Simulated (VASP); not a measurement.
Crystal: YTe.

```xyz
2
Lattice="0.0000 3.4251 3.4251 3.4251 0.0000 3.4251 3.4251 3.4251 0.0000" Properties=species:S:1:pos:R:3 pbc="T T T"
Y     0.0000    0.0000    0.0000
Te    1.7126    1.7126    1.7126
```

Base run:

| Quantity | Value |
| --- | --- |
| Program | VASP 6.6.1 |
| Functional | LDA |
| Potentials or basis | VASP PAW LDA potentials, release 64 (Y_sv, Te) |
| Cutoff | 500 eV |
| k mesh | 8 × 8 × 8 |
| Occupations | gaussian, width 0.05 eV |
| Spin | no spin polarisation |

Its results: band gap on the k mesh zero (an odd number of electrons rules out a gap without spin polarisation); pressure -2.4 GPa.

The run is repeated on the same cell with these changes: functional from LDA to RPBE; potentials or basis from VASP PAW LDA potentials, release 64 (Y_sv, Te) to VASP PAW PBE potentials, release 64 (Y_sv, Te). What comes out?

Band gap on the k mesh zero (an odd number of electrons rules out a gap without spin polarisation); pressure 1.4 GPa.

Caveats: spin-orbit coupling is left out, which moves the levels of the heavy elements; an odd number of electrons without spin polarisation forces a metal; a magnetic or distorted state may lie lower; the PAW data sets were made with another functional, which shifts forces and pressure a little (at least some runs).

Wall times with 2 atoms in the input: LDA single point, 36 s; RPBE single point, 46 s. They ran on one MPI rank of Intel Xeon 8481C. Launch command: `mpirun -np 1 vasp_std > vasp.out`. The times give a sense of scale, and aren't a controlled comparison. The hosts were shared with other jobs.
